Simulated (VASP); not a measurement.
Here is a VASP 6.6.1 calculation.

Contents of INCAR:

```
  PREC = Accurate
  ENCUT = 520
  EDIFF = 1E-6
  ISMEAR = 0
  SIGMA = 0.1
  LREAL = F
  LASPH = T
  NELM = 100
  ALGO = Fast
  ISIF = 2
  LWAVE = F
  LCHARG = F
  GGA = PS
  NBANDS = 39
```

KPOINTS

```
Automatic mesh
0
Gamma
  10 10 10
```

File POSCAR:

```
TiCo2
1.0
    0.0000000000      3.2094360098      3.2094360098
    3.2094360098      0.0000000000      3.2094360098
    3.2094360098      3.2094360098      0.0000000000
Ti Co
2 4
Direct
    0.5000000000      0.5000000000      0.5000000000
    0.7500000000      0.7500000000      0.7500000000
    0.1250000000      0.1250000000      0.1250000000
    0.6250000000      0.1250000000      0.1250000000
    0.1250000000      0.1250000000      0.6250000000
    0.1250000000      0.6250000000      0.1250000000
```

Potentials or basis: VASP PAW PBE potentials, release 64 (Ti_sv, Co).

Launch:

```sh
$ cat potpaw_PBE.64/Ti_sv/POTCAR potpaw_PBE.64/Co/POTCAR > POTCAR
$ mpirun -np 1 vasp_std > vasp.out
```

**Question.** Estimate the band gap on the k mesh.

**Answer.** Zero (bands 30 and 31 overlap by 0.85 eV).

**Question.** Predict the pressure.

**Answer.** 15.4 GPa.

Caveat: the cell stands under pressure; the PAW data sets were made with another functional, which shifts forces and pressure a little; the run has no spin polarisation. Spin polarisation is off, so any magnetic state and its effect on volume and gap are missing.

The PBEsol single point behind this (6 atoms in its input) needed 9.6 min of wall time on one MPI rank of Intel Xeon 8259CL. The host was shared with other jobs.
